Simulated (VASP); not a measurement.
# GaP in VASP: a series of runs

The runs below take GaP through single point, with PBE+D3(BJ).

Program: VASP 6.6.1. These are calculated values, not measurements. Logs are shortened: lines on timing, memory, paths and dates and some standing lists are left out, and cuts for length are marked.

### Step 1. The cell of the first run

The cell holds a slab with vacuum, 2 atoms: a = 3.737 Å, b = 3.737 Å, c = 28.000 Å, α = 90.00°, β = 90.00°, γ = 120.00°.

### Step 2. Single point, PBE+D3(BJ)

File INCAR:

```
PREC = Accurate ; ENCUT = 400
EDIFF = 1E-6 ; ISMEAR = 0
SIGMA = 0.02 ; LREAL = F
LASPH = T ; NELM = 120
ALGO = Normal ; ISIF = 2
LWAVE = F ; LCHARG = F
LDIPOL = T ; IDIPOL = 3
DIPOL = 0.5 0.5 0.500 ; GGA = PE
IVDW = 12 ; NBANDS = 16
GGA_COMPAT = F ; NELMDL = -8
```

File KPOINTS:

```
Automatic mesh
0
Gamma
  9 9 1
```

File POSCAR:

```
GaP
1.0
    3.7370000000      0.0000000000      0.0000000000
   -1.8685000000      3.2363369339      0.0000000000
    0.0000000000      0.0000000000     28.0000000000
Ga P
1 1
Direct
    0.3333333333      0.6666666667      0.5076607143
    0.6666666667      0.3333333333      0.4923392857
```

Potentials or basis: VASP PAW PBE potentials, release 64 (Ga_d, P).

Command:

```
$ cat potpaw_PBE.64/Ga_d/POTCAR potpaw_PBE.64/P/POTCAR > POTCAR
$ mpirun -np 1 vasp_std > vasp.out
```

OUTCAR:

```text
PREC = Accurate
   ENCUT = 400
   EDIFF = 1E-6
   ISMEAR = 0
   LREAL = F
   LASPH = T
   NELM = 120
   ISIF = 2
   GGA = PE
   IVDW = 12
   NELMDL = -8
 IVDW          = 12

 ion  position               nearest neighbor table
   1  0.333  0.667  0.508-   2 2.20   2 2.20   2 2.20
   2  0.667  0.333  0.492-   1 2.20   1 2.20   1 2.20

  LATTYP: Found a hexagonal cell.
 ALAT       =     3.7370000000
 C/A-ratio  =     7.4926411560

  Lattice vectors:

 A1 = (   3.7370000000,   0.0000000000,   0.0000000000)
 A2 = (  -1.8685000000,   3.2363369339,   0.0000000000)
 A3 = (   0.0000000000,   0.0000000000,  28.0000000000)

Analysis of symmetry for initial positions (statically):
=====================================================================
 Subroutine PRICEL returns:
 Original cell was already a primitive cell.

 Routine SETGRP: Setting up the symmetry group for a
 hexagonal supercell.

 Subroutine GETGRP returns: Found  6 space group operations
 (whereof  6 operations were pure point group operations)
 out of a pool of 24 trial point group operations.

The static configuration has the point symmetry C_3v.

Analysis of symmetry for dynamics (positions and initial velocities):
=====================================================================
 Subroutine PRICEL returns:
 Original cell was already a primitive cell.

 Routine SETGRP: Setting up the symmetry group for a
 hexagonal supercell.

 Subroutine GETGRP returns: Found  6 space group operations
 (whereof  6 operations were pure point group operations)
 out of a pool of 24 trial point group operations.

The dynamic configuration has the point symmetry C_3v.

 Subroutine INISYM returns: Found  6 space group operations
 (whereof  6 operations are pure point group operations),
 and found     1 'primitive' translations

----------------------------------------------------------------------------------------

                                     Primitive cell

  volume of cell :     338.6374

  direct lattice vectors                    reciprocal lattice vectors
     3.737000000  0.000000000  0.000000000     0.267594327  0.154495657  0.000000000
    -1.868500000  3.236336934  0.000000000     0.000000000  0.308991313  0.000000000
     0.000000000  0.000000000 28.000000000     0.000000000  0.000000000  0.035714286

  length of vectors
     3.737000000  3.737000000 28.000000000     0.308991313  0.308991313  0.035714286

  position of ions in fractional coordinates (direct lattice)
     0.333333333  0.666666667  0.507660714
     0.666666667  0.333333333  0.492339286

  ion indices of the primitive-cell ions
   primitive index   ion index
                 1           1
                 2           2

----------------------------------------------------------------------------------------

 KPOINTS: Automatic mesh

Automatic generation of k-mesh.
 Grid dimensions read from file:
 generate k-points for:    9    9    1

 Generating k-lattice:

  Cartesian coordinates                     Fractional coordinates (reciprocal lattice)
     0.029732703  0.017166184  0.000000000     0.111111111 -0.000000000  0.000000000
     0.000000000  0.034332368  0.000000000     0.000000000  0.111111111  0.000000000
     0.000000000  0.000000000  0.035714286     0.000000000  0.000000000  1.000000000

  Length of vectors
     0.034332368  0.034332368  0.035714286

  Shift w.r.t. Gamma in fractional coordinates (k-lattice)
     0.000000000  0.000000000  0.000000000

 Subroutine IBZKPT returns following result:
 ===========================================

 Found     12 irreducible k-points:

 Following reciprocal coordinates:
            Coordinates               Weight
  0.000000  0.000000  0.000000      1.000000
  0.111111 -0.000000  0.000000      6.000000
  0.222222 -0.000000  0.000000      6.000000
  0.333333  0.000000  0.000000      6.000000
  0.444444 -0.000000  0.000000      6.000000
  0.111111  0.111111  0.000000      6.000000
  0.222222  0.111111  0.000000     12.000000
  0.333333  0.111111  0.000000     12.000000
  0.444444  0.111111  0.000000      6.000000
  0.222222  0.222222  0.000000      6.000000
  0.333333  0.222222  0.000000     12.000000
  0.333333  0.333333  0.000000      2.000000
   k-points           NKPTS =     12   k-points in BZ     NKDIM =     12   number of bands    NBANDS=     16
   number of dos      NEDOS =    301   number of ions     NIONS =      2
   total plane-waves  NPLWV = 110592
   dimension x,y,z NGX =    24 NGY =   24 NGZ =  192
   dimension x,y,z NGXF=    48 NGYF=   48 NGZF=  384
   ions per type =               1   1
   NGX,Y,Z   is equivalent  to a cutoff of  10.68, 10.68, 11.40 a.u.
   NGXF,Y,Z  is equivalent  to a cutoff of  21.35, 21.35, 22.80 a.u.
 SYSTEM =  unknown system
   PREC   = accura    normal or accurate (medium, high low for compatibility)
   ISTART =      0    job   : 0-new  1-cont  2-samecut
   ICHARG =      2    charge: 1-file 2-atom 10-const
   ISPIN  =      1    spin polarized calculation?
   LNONCOLLINEAR =      F non collinear calculations
   LSORBIT =      F    spin-orbit coupling
   LASPH  =      T    aspherical Exc in radial PAW
   ENCUT  =  400.0 eV  29.40 Ry    5.42 a.u.   6.09  6.09 45.66*2*pi/ulx,y,z
   NELM   =    120;   NELMIN=  2; NELMDL= -8     # of ELM steps
   EDIFF  = 0.1E-05   stopping-criterion for ELM
   LREAL  =      F    real-space projection
   EDIFFG = 0.1E-04   stopping-criterion for IOM
   NSW    =      0    number of steps for IOM
   IBRION =     -1    ionic relax: 0-MD 1-quasi-New 2-CG
   NFREE  =      0    steps in history (QN), initial steepest desc. (CG)
   ISIF   =      2    stress and relaxation
   ISYM   =      2    0-nonsym 1-usesym 2-fastsym
   POTIM  = 0.5000    time-step for ionic-motion
   TEBEG  =    0.0;   TEEND  =   0.0 temperature during run
   PSTRESS=    0.0 pullay stress
   NELECT =      18.0000    total number of electrons
   NUPDOWN=      -1.0000    fix difference up-down
   EMIN   =  10.00;   EMAX   =-10.00  energy-range for DOS
   EFERMI =   0.00;   METHOD = LEGACY
   ISMEAR =     0;   SIGMA  =   0.02  broadening in eV -4-tet -1-fermi 0-gaus
   EFERMI_NEDOS =   21; number of points for ismear=-14 and -15
   IALGO  =     38    algorithm
   IMIX   =      4    mixing-type and parameters
     AMIX     =   0.40;   BMIX     =  1.00
     AMIX_MAG =   1.60;   BMIX_MAG =  1.00
  volume/ion in A,a.u.               =     169.32      1142.62
  Fermi-wavevector in a.u.,A,eV,Ry     =   0.615537  1.163196  5.155051  0.378886
  Thomas-Fermi vector in A             =   1.672942
   LORBIT       =      0    0 simple, 1 ext, 2 COOP (PROOUT), +10 PAW based schemes
   GGA     = PE    functional components
   LHFCALC =     F    Hartree Fock is set to
   AEXX    =    0.0000 exact exchange contribution
   IVDW    =    12    specifies the selected vdW correction
   LEPSILON=     F    determine dielectric tensor
   LRPA    =     F    only Hartree local field effects (RPA)
 non-spin polarized calculation
 Gauss-broadening in eV      SIGMA  =   0.02
  energy-cutoff  :      400.00
  volume of cell :      338.64
 maximum number of plane-waves:      6228
   NGX = 13   NGY = 13   NGZ = 91

 dipolmoment           0.000000      0.000000      0.000001 electrons x Angstroem

 number of electron      18.0000020 magnetization

 dipolmoment           0.000000      0.000000     -0.060527 electrons x Angstroem

 Free energy of the ion-electron system (eV)
  ---------------------------------------------------
  ext. energy  EPLUGINS =         0.00000000
  ---------------------------------------------------
  free energy    TOTEN  =        -8.12433042 eV

  energy without entropy =       -8.12433042  energy(sigma->0) =       -8.12433042

 E-fermi :  -4.0690     XC(G=0):  -1.6196

 val. band max:       -4.1893356416   @ k =   0.3333   0.3333   0.0000
 cond. band min:      -1.9642603231   @ k =   0.3333   0.3333   0.0000
 fundamental gap:      2.2250753185
 Fermi energy:        -4.0689671596

 k-point     1 :       0.0000    0.0000    0.0000
  band No.  band energies     occupation
      1     -18.6661      2.00000
      2     -18.5167      2.00000
      3     -18.5167      2.00000
      4     -18.4139      2.00000
      5     -18.4139      2.00000
      6     -15.5524      2.00000
[... 8 lines left out ...]
     15       1.0677      0.00000
     16       1.5389      0.00000

 k-point     2 :       0.1111   -0.0000    0.0000
  band No.  band energies     occupation
      1     -18.6583      2.00000
      2     -18.5184      2.00000
      3     -18.5097      2.00000
      4     -18.4169      2.00000
      5     -18.4126      2.00000
      6     -15.4122      2.00000
[... 8 lines left out ...]
     15       1.5955      0.00000
     16       1.6757      0.00000

 k-point     3 :       0.2222   -0.0000    0.0000
  band No.  band energies     occupation
      1     -18.6457      2.00000
      2     -18.5172      2.00000
      3     -18.4934      2.00000
      4     -18.4242      2.00000
      5     -18.4074      2.00000
      6     -14.9974      2.00000
[... 8 lines left out ...]
     15       2.4067      0.00000
     16       2.5366      0.00000

 k-point     4 :       0.3333    0.0000    0.0000
  band No.  band energies     occupation
      1     -18.6439      2.00000
      2     -18.5075      2.00000
      3     -18.4788      2.00000
      4     -18.4313      2.00000
      5     -18.3973      2.00000
      6     -14.3516      2.00000
[... 8 lines left out ...]
     15       3.2305      0.00000
     16       3.3762      0.00000
[... 96 lines left out ...]
 k-point    10 :       0.2222    0.2222    0.0000
  band No.  band energies     occupation
      1     -18.6308      2.00000
      2     -18.5120      2.00000
      3     -18.4757      2.00000
      4     -18.4309      2.00000
      5     -18.3986      2.00000
      6     -13.9870      2.00000
[... 8 lines left out ...]
     15       2.9449      0.00000
     16       3.3094      0.00000

 k-point    11 :       0.3333    0.2222    0.0000
  band No.  band energies     occupation
      1     -18.6268      2.00000
      2     -18.5048      2.00000
      3     -18.4754      2.00000
      4     -18.4307      2.00000
      5     -18.3983      2.00000
      6     -13.3869      2.00000
[... 8 lines left out ...]
     15       4.1150      0.00000
     16       4.4402      0.00000

 k-point    12 :       0.3333    0.3333    0.0000
  band No.  band energies     occupation
      1     -18.6197      2.00000
      2     -18.5043      2.00000
      3     -18.4771      2.00000
      4     -18.4280      2.00000
      5     -18.4033      2.00000
      6     -13.1277      2.00000
[... 8 lines left out ...]
     15       4.6425      0.00000
     16       5.2277      0.00000

------------------------ aborting loop because EDIFF is reached ----------------------------------------

 vacuum level on the upper side and lower side of the slab       (xc-potential included)        -0.450         0.437

 Edisp (eV)   -0.28154

 E8    (eV) :    -0.1275

  FORCE on cell =-STRESS in cart. coord.  units (eV):
  Direction    XX          YY          ZZ          XY          YZ          ZX
  --------------------------------------------------------------------------------------
  -------------------------------------------------------------------------------------
  Total       3.15597     3.15597     0.04882     0.00000     0.00000     0.00000
  in kB      14.93170    14.93170     0.23100     0.00000     0.00000     0.00000
  external pressure =       10.03 kB  Pullay stress =        0.00 kB

 VOLUME and BASIS-vectors are now :
 -----------------------------------------------------------------------------
  energy-cutoff  :      400.00
  volume of cell :      338.64
      direct lattice vectors                 reciprocal lattice vectors
     3.737000000  0.000000000  0.000000000     0.267594327  0.154495657  0.000000000
    -1.868500000  3.236336934  0.000000000     0.000000000  0.308991313  0.000000000
     0.000000000  0.000000000 28.000000000     0.000000000  0.000000000  0.035714286

 POSITION                                       TOTAL-FORCE (eV/Angst)
 -----------------------------------------------------------------------------------
     -0.00000      2.15756     14.21450        -0.000000      0.000000      0.239976
      1.86850      1.07878     13.78550         0.000000     -0.000000     -0.239976
 -----------------------------------------------------------------------------------
    total drift:                                0.000001     -0.000002      0.000162

  FREE ENERGIE OF THE ION-ELECTRON SYSTEM (eV)
  ---------------------------------------------------
  free  energy   TOTEN  =        -8.4058719060 eV

  energy  without entropy=       -8.4058719060  energy(sigma->0) =       -8.40587191

 vacuum level on the upper side and lower side of the slab         0.661         1.568
```

Wall time 57 s (1 thread of Intel Xeon 8481C, shared host); peak memory 0.34 GiB.

Results:

```yaml
Free_energy: -8.4059 eV
Largest_force: 0.240 eV/Å
Band_gap_on_the_k_mesh: 2.23 eV
Dispersion_energy_per_atom: -0.141 eV
```

Forces in eV/Å, atoms in the order of the input:
```
Ga   0.000  0.000  0.240
P    0.000  0.000 -0.240
```

### Step 3. Single point, PBE+D3(BJ)

This run uses another cell than the first one.

File INCAR:

```
SYSTEM = GaP
PREC     = Accurate       ! precision mode
ENCUT    = 400            ! plane-wave cutoff, eV
EDIFF    = 1E-6           ! SCF threshold, eV
ISMEAR   = 0              ! smearing method
SIGMA    = 0.02           ! smearing width, eV
LREAL    = .False.        ! projectors in reciprocal space
LASPH    = .True.         ! aspherical terms in the spheres
NELM     = 120            ! most SCF steps
ALGO     = Normal         ! electronic algorithm
ISIF     = 2              ! what is computed and relaxed
LWAVE    = .False.        ! write WAVECAR
LCHARG   = .False.        ! write CHGCAR
LDIPOL   = .True.       
IDIPOL   = 3            
DIPOL    = 0.5 0.5 0.500
GGA      = PE             ! functional
IVDW     = 12             ! dispersion correction
NBANDS   = 16             ! bands
GGA_COMPAT= .False.      
NELMDL   = -8
```

File KPOINTS:

```
regular mesh
0
Gamma
  9 9 1
  0 0 0
```

File POSCAR:

```
GaP
1.0
    3.9860000000      0.0000000000      0.0000000000
   -1.9930000000      3.4519772595      0.0000000000
    0.0000000000      0.0000000000     28.0000000000
Ga P
1 1
Direct
    0.3333333333      0.6666666667      0.5127500000
    0.6666666667      0.3333333333      0.4872500000
```

Potentials or basis: VASP PAW PBE potentials, release 64 (Ga_d, P).

Command:

```
$ cat potpaw_PBE.64/Ga_d/POTCAR potpaw_PBE.64/P/POTCAR > POTCAR
$ mpirun -np 1 vasp_std > vasp.out
```

Wall time 2 min (1 thread of Intel Xeon 8481C, shared host); peak memory 0.4 GiB.

It converged, with:

```yaml
Free_energy: -8.3090 eV
Largest_force: 1.009 eV/Å
Band_gap_on_the_k_mesh: 1.67 eV
Dispersion_energy_per_atom: -0.121 eV
```

Forces on the atoms (eV/Å):
```
Ga   0.000  0.000 -1.009
P    0.000  0.000  1.009
```

Levels at points of the mesh, in eV from the valence-band top:
| k point | band 6 | band 7 | band 8 | band 9 | band 10 | band 11 | band 12 | band 13 |
| --- | --- | --- | --- | --- | --- | --- | --- | --- |
| (0.00, 0.00, 0.00) | -10.35 | -2.54 | 0.00 | 0.00 | 1.67 | 3.13 | 4.70 | 5.06 |

### Step 4. Single point, PBE+D3(BJ)

This run uses another cell than the first one.

File INCAR:

```
PREC     = Accurate       # precision mode
ENCUT    = 400            # plane-wave cutoff, eV
EDIFF    = 1E-6           # SCF threshold, eV
ISMEAR   = 0              # smearing method
SIGMA    = 0.02           # smearing width, eV
LREAL    = False          # projectors in reciprocal space
LASPH    = True           # aspherical terms in the spheres
NELM     = 120            # most SCF steps
ALGO     = Normal         # electronic algorithm
ISIF     = 2              # what is computed and relaxed
LWAVE    = False          # write WAVECAR
LCHARG   = False          # write CHGCAR
LDIPOL   = True         
IDIPOL   = 3            
DIPOL    = 0.5 0.5 0.500
GGA      = PE             # functional
IVDW     = 12             # dispersion correction
NBANDS   = 16             # bands
GGA_COMPAT= False        
NELMDL   = -8
```

File KPOINTS:

```
regular mesh
0
Gamma
  9 9 1
```

File POSCAR:

```
GaP
1.0
    3.9860000000      0.0000000000      0.0000000000
   -1.9930000000      3.4519772595      0.0000000000
    0.0000000000      0.0000000000     28.0000000000
Ga P
1 1
Direct
    0.3333333333      0.6666666667      0.5025535714
    0.6666666667      0.3333333333      0.4974464286
```

Command:

```
$ cat potpaw_PBE.64/Ga_d/POTCAR potpaw_PBE.64/P/POTCAR > POTCAR
$ mpirun -np 1 vasp_std > vasp.out
```

It used 110 s of CPU time on 1 thread of Intel Xeon 8481C, on a shared host.

Results (log left out):

| Item | Value |
| --- | --- |
| Free energy | -8.4610 eV |
| Largest force | 0.055 eV/Å |
| Band gap on the k mesh | 0.82 eV (least direct gap 1.65 eV) |
| Dispersion energy per atom | -0.122 eV |

Forces on the atoms (eV/Å):
```
Ga   0.000  0.000  0.055
P    0.000  0.000 -0.055
```

Levels at points of the mesh, in eV from the valence-band top:
```csv
k point,band 5,band 6,band 7,band 8,band 9,band 10,band 11,band 12,band 13,band 14
"(0.00, 0.00, 0.00)",-14.62,-10.98,-2.03,-0.83,-0.83,0.82,4.18,4.48,4.48,5.05
```

### Step 5. The runs side by side

| cell | gap on the mesh (eV) | largest force (eV/Å) |
| --- | --- | --- |
| a = 3.737, b = 3.737, c = 28.000 Å, angles 90.0, 90.0, 120.0°, 2 atoms, atomic positions A | 2.23 | 0.24 |
| a = 3.986, b = 3.986, c = 28.000 Å, angles 90.0, 90.0, 120.0°, 2 atoms, atomic positions B | 1.67 | 1.01 |
| a = 3.986, b = 3.986, c = 28.000 Å, angles 90.0, 90.0, 120.0°, 2 atoms, atomic positions C | 0.82 | 0.05 |

Alike in all rows: task single point; level PBE+D3(BJ); potentials or basis VASP PAW PBE potentials, release 64 (Ga_d, P); no spin polarisation; k mesh 9 × 9 × 1; cutoff (eV) 400; smearing gaussian 0.02 eV.

Absolute energies hang on the potentials; compare differences alone.
